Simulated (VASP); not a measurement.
ZnS:

```
CELL_PARAMETERS angstrom
3.80847 0.00000 0.00000
-1.90423 3.29823 0.00000
0.00000 0.00000 31.13635
ATOMIC_POSITIONS crystal
Zn 0.00000 0.00000 0.59998
Zn 0.66667 0.33333 0.20008
Zn 0.66667 0.33333 0.80001
Zn 0.33333 0.66667 0.69993
Zn 0.00000 0.00000 0.30002
Zn 0.00000 0.00000 0.00001
Zn 0.33333 0.66667 0.90005
Zn 0.66667 0.33333 0.50004
Zn 0.33333 0.66667 0.10009
Zn 0.33333 0.66667 0.40001
S 0.00000 0.00000 0.07507
S 0.00000 0.00000 0.67493
S 0.33333 0.66667 0.97491
S 0.33333 0.66667 0.47498
S 0.66667 0.33333 0.57497
S 0.33333 0.66667 0.77486
S 0.66667 0.33333 0.27501
S 0.33333 0.66667 0.17503
S 0.00000 0.00000 0.37498
S 0.66667 0.33333 0.87504
```

- Program: VASP 6.6.1
- Task: relaxation of cell and atoms
- Functional: PBE
- Potentials or basis: VASP PAW PBE potentials, release 64 (Zn, S)
- Cutoff: 600 eV
- k mesh: 12 × 12 × 1
- Occupations: gaussian, width 0.02 eV
- Spin: no spin polarisation

At the start: pressure 2.4 GPa; volume 19.56 Å³/atom.

Question: Where does the relaxation end?

Answer: Over 5 steps the energy falls by 4.8 meV/atom and the volume is 20.19 Å³/atom (+3.3 %); space group P3m1 (No. 156, to 0.1 Å) before and after.

Step by step:
| step | energy change (eV) | largest force (eV/Å) | pressure (GPa) | volume (Å³) |
| --- | --- | --- | --- | --- |
| 1 | 0.0000 | 0.0094 | 2.44 | 391.11 |
| 2 | -0.0866 | 0.0060 | -0.61 | 408.22 |
| 3 | -0.0958 | 0.0050 | -0.01 | 404.15 |
| 4 | -0.0958 | 0.0051 | 0.02 | 403.89 |
| 5 | -0.0958 | 0.0032 | 0.02 | 403.89 |

Final structure:
```cif
data_structure
_symmetry_space_group_name_H-M 'P 1'
_symmetry_Int_Tables_number 1
_cell_length_a 3.8497
_cell_length_b 3.8497
_cell_length_c 31.4692
_cell_angle_alpha 90.000
_cell_angle_beta 90.000
_cell_angle_gamma 120.000
_cell_volume 403.89
loop_
_atom_site_label
_atom_site_type_symbol
_atom_site_fract_x
_atom_site_fract_y
_atom_site_fract_z
_atom_site_occupancy
Zn1 Zn 0.00000 0.00000 0.59999 1
Zn2 Zn 0.66667 0.33333 0.20007 1
Zn3 Zn 0.66667 0.33333 0.80000 1
Zn4 Zn 0.33333 0.66667 0.69993 1
Zn5 Zn 0.00000 0.00000 0.30003 1
Zn6 Zn 0.00000 0.00000 0.00002 1
Zn7 Zn 0.33333 0.66667 0.90004 1
Zn8 Zn 0.66667 0.33333 0.50002 1
Zn9 Zn 0.33333 0.66667 0.10010 1
Zn10 Zn 0.33333 0.66667 0.40001 1
S1 S 0.00000 0.00000 0.07508 1
S2 S 0.00000 0.00000 0.67493 1
S3 S 0.33333 0.66667 0.97492 1
S4 S 0.33333 0.66667 0.47498 1
S5 S 0.66667 0.33333 0.57497 1
S6 S 0.33333 0.66667 0.77486 1
S7 S 0.66667 0.33333 0.27501 1
S8 S 0.33333 0.66667 0.17503 1
S9 S 0.00000 0.00000 0.37498 1
S10 S 0.66667 0.33333 0.87504 1
```

Run time: the PBE cell relaxation behind this (20 atoms in its input) took 20 min (wall time) on one NVIDIA H100 GPU, with one MPI rank of AMD EPYC 7R13 (Zen 3). The command was `mpirun -np 1 vasp_std > vasp.out`. The host and GPU were shared with other jobs.
